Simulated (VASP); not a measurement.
Wanted: the native input for a VASP 6.6.1 run.

```
Task                   : relaxation of cell and atoms
Functional             : PBEsol
Potentials or basis    : VASP PAW PBE potentials, release 64 (Si, C)
Cutoff                 : 600 eV
k mesh                 : 10 × 10 × 10
Occupations            : fermi-dirac, width 0.05 eV
Spin                   : no spin polarisation
Target pressure        : 2 GPa
Dipole correction      : no
Further INCAR settings : ALGO = Normal; EDIFF = 1e-07; IBRION = 2; EDIFFG = -0.01; NSW = 60; ISIF = 3
```

The structure of SiC lies in POSCAR:

```
SiC
1.0
    0.0000000000      2.1790000000      2.1790000000
    2.1790000000      0.0000000000      2.1790000000
    2.1790000000      2.1790000000      0.0000000000
Si C
1 1
Direct
    0.0000000000      0.0000000000      0.0000000000
    0.7500000000      0.7500000000      0.7500000000
```

One way to write it, as run:

INCAR

```
ALGO = Normal ; EDIFF = 1E-7
EDIFFG = -0.01 ; ENCUT = 600
GGA = PS ; GGA_COMPAT = F
IBRION = 2 ; ISIF = 3
ISMEAR = -1 ; LASPH = T
LCHARG = F ; LREAL = F
LWAVE = F ; NELM = 120
NELMIN = 4 ; NSW = 60
PREC = Accurate ; PSTRESS = 20.0
SIGMA = 0.05
```

KPOINTS

```
k-points
0
Gamma
  10 10 10
```

Potentials or basis: VASP PAW PBE potentials, release 64 (Si, C).

Launch:

```bash
$ cat potpaw_PBE.64/Si/POTCAR potpaw_PBE.64/C/POTCAR > POTCAR
$ mpirun -np 1 vasp_std > vasp.out
```

Results of the run:

```
Relaxed volume                                             : 10.26 Å³/atom
Relaxed cell                                               : a = 3.073 Å, b = 3.073 Å, c = 3.073 Å, α = 60.00°, β = 60.00°, γ = 60.00°
Space group after relaxing (to 0.1 Å)                      : F-43m (No. 216)
Energy change on relaxing (the run minimises the enthalpy) : +0.6 meV/atom
Ionic steps                                                : 3
Pressure after relaxing                                    : 2.0 GPa
Band gap on the k mesh                                     : 1.23 eV (least direct gap 4.45 eV)
```

Caveat: the cell is relaxed towards a set pressure, so the run minimises the enthalpy, not the energy; the PAW data sets were made with another functional, which shifts forces and pressure a little.

Run time: 23 s on 1 thread of AMD EPYC 7R43 64-Core Processor (Zen 3), on a shared host, peak memory 0.12 GiB.
